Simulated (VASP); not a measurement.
Runs of VASP 6.6.1 on Mo. The structure is that of space group Im-3m (No. 229), or close to it. The cells are those of the table. 

```csv
cell,further INCAR settings,gap on the mesh (eV),pressure (GPa)
"a = 2.676 Å, angles 112.2, 108.1, 108.1°, 1 atom",ALGO = Fast; EDIFF = 1e-06; NBANDS = 13,none,13.0
"a = 2.744 Å, angles 108.1, 110.1, 110.1°, 1 atom",ALGO = Fast; EDIFF = 1e-07; NBANDS = 13,none,-8.9
"a = 2.767 Å, angles 106.8, 110.8, 110.8°, 1 atom",ALGO = Fast; EDIFF = 1e-06; NBANDS = 13,none,-14.2
"a = 2.699 Å, angles 110.8, 108.8, 108.8°, 1 atom",ALGO = Fast; EDIFF = 1e-06; NBANDS = 13,none,(a)
```

Alike in all rows: task single point; level PBEsol; potentials or basis VASP PAW PBE potentials, release 64 (Mo_sv); no spin polarisation; k mesh 22 × 22 × 22; cutoff (eV) 520; smearing gaussian 0.15 eV.

Problem. Fill in the values left out.

Solution. (a) 4.5.

Caveats: the PAW data sets were made with another functional, which shifts forces and pressure a little; the stress differs along the axes, from 7 to 25 GPa (at least some runs); the stress differs along the axes, from -14 to -7 GPa (at least some runs); the stress differs along the axes, from -23 to -10 GPa (at least some runs); the stress differs along the axes, from 2 to 10 GPa (at least some runs).

A k mesh can miss the band edges, and the runs leave out spin-orbit coupling on Mo.

A gap of «none» marks levels without a gap at the run's occupations.

Time and hardware: 4 timed runs behind this (PBEsol single point) needed 62 to 98 s of wall time each, on one MPI rank of AMD EPYC 9R45 (Zen 5). Launch command: `mpirun -np 1 vasp_std > vasp.out`. The hosts were shared with other jobs.
